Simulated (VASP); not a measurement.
Here is a VASP 6.6.1 calculation.

The input POSCAR:

```
Ti
1.0
    2.9002683792      0.0000000000      0.0000000000
   -1.4501341896      2.5117060942      0.0000000000
    0.0000000000      0.0000000000      4.5903350168
Ti
2
Direct
    0.3333333333      0.6666666667      0.2500000000
    0.6666666667      0.3333333333      0.7500000000
```

The input INCAR.step1:

```
SYSTEM = Ti
  PREC = Accurate
  ENCUT = 520
  EDIFF = 1E-5
  ISMEAR = 0
  SIGMA = 0.1
  LREAL = .False.
  LASPH = .True.
  NELM = 80
  ALGO = Normal
  ISIF = 2
  LWAVE = .True.
  LCHARG = .False.
  NBANDS = 19
  GGA = PE
  KPAR = 4
```

Contents of INCAR.step2:

```
SYSTEM = Ti
  PREC = Accurate
  ENCUT = 520
  EDIFF = 1E-6
  ISMEAR = 0
  SIGMA = 0.1
  LREAL = .False.
  LASPH = .True.
  NELM = 80
  ALGO = Normal
  ISIF = 2
  LWAVE = .False.
  LCHARG = .False.
  GGA = PE
  LHFCALC = .True.
  HFSCREEN = 0.2079
  PRECFOCK = Normal
  NBANDS = 19
  ISTART = 1
  KPAR = 4
```

KPOINTS

```
regular mesh
0
Gamma
  9 9 4
  0 0 0
```

Potentials or basis: VASP PAW PBE potentials, release 64 (Ti_sv).

The run is started by

```console
$ cat potpaw_PBE.64/Ti_sv/POTCAR > POTCAR
$ cp INCAR.step1 INCAR
$ mpirun -np 4 vasp_std > vasp.out
$ cp INCAR.step2 INCAR
$ mpirun -np 4 vasp_std > vasp.out
```

(1) What does it give for the pressure?

(2) Predict the band gap on the k mesh.

Results:

(1) 2.9 GPa.

(2) zero (bands 12 and 13 overlap by 1.79 eV).

Caveat: the PAW data sets were made with another functional, which shifts forces and pressure a little.

The HSE06 single point behind this (2 atoms in its input) took 70 min on 4 MPI ranks of AMD EPYC 7R13 (Zen 3). The host was shared with other jobs, which can slow a run.
